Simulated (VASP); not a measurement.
SiC, 8 atoms in the cell. Symmetry: Cmm2, No. 35, orthorhombic system. Conventional cell: a = 6.161 Å, b = 6.161 Å, c = 4.356 Å, α = 90.00°, β = 90.00°, γ = 90.00°. Within 2.5 Å of Si (site symmetry m) lie 4 C at 1.89 to 1.98 Å. Si (site symmetry m) has 4 C at 1.80 to 1.89 Å within 2.4 Å. Within 2.4 Å of C (site symmetry mm2) lie 4 Si at 1.80 to 1.98 Å. Within 2.5 Å of C (site symmetry mm2) lie 4 Si at 1.89 Å. C (site symmetry 2) has 4 Si at 1.89 Å within 2.5 Å.  This cell differs from its parent crystal: atom 5 (C) moved +0.160 Å along Cartesian [0 0 1].

| Property | Result |
| --- | --- |
| Program | VASP 6.6.1 |
| Task | single point |
| Functional | r2SCAN |
| Potentials or basis | VASP PAW PBE potentials, release 64 (Si, C) |
| Cutoff | 520 eV |
| k mesh | 6 × 6 × 6 |
| Occupations | gaussian, width 0.05 eV |
| Spin | no spin polarisation |
| Dipole correction | no |
| Further INCAR settings | ALGO = Normal; EDIFF = 1e-07; NBANDS = 26 |

Potentials or basis: VASP PAW PBE potentials, release 64 (Si, C).

Command:

```sh
$ cat potpaw_PBE.64/Si/POTCAR potpaw_PBE.64/C/POTCAR > POTCAR
$ cp INCAR.step1 INCAR
$ mpirun -np 1 vasp_std > vasp.out
$ cp INCAR.step2 INCAR
$ mpirun -np 1 vasp_std > vasp.out
```

Hardware: 1 thread of Intel(R) Xeon(R) 6975P-C (Granite Rapids) (shared host).

How long does it take, and how much memory?

It took 2 min on 1 thread of Intel(R) Xeon(R) 6975P-C (Granite Rapids) (shared host), peak memory 0.22 GiB. Counts: k points 52.
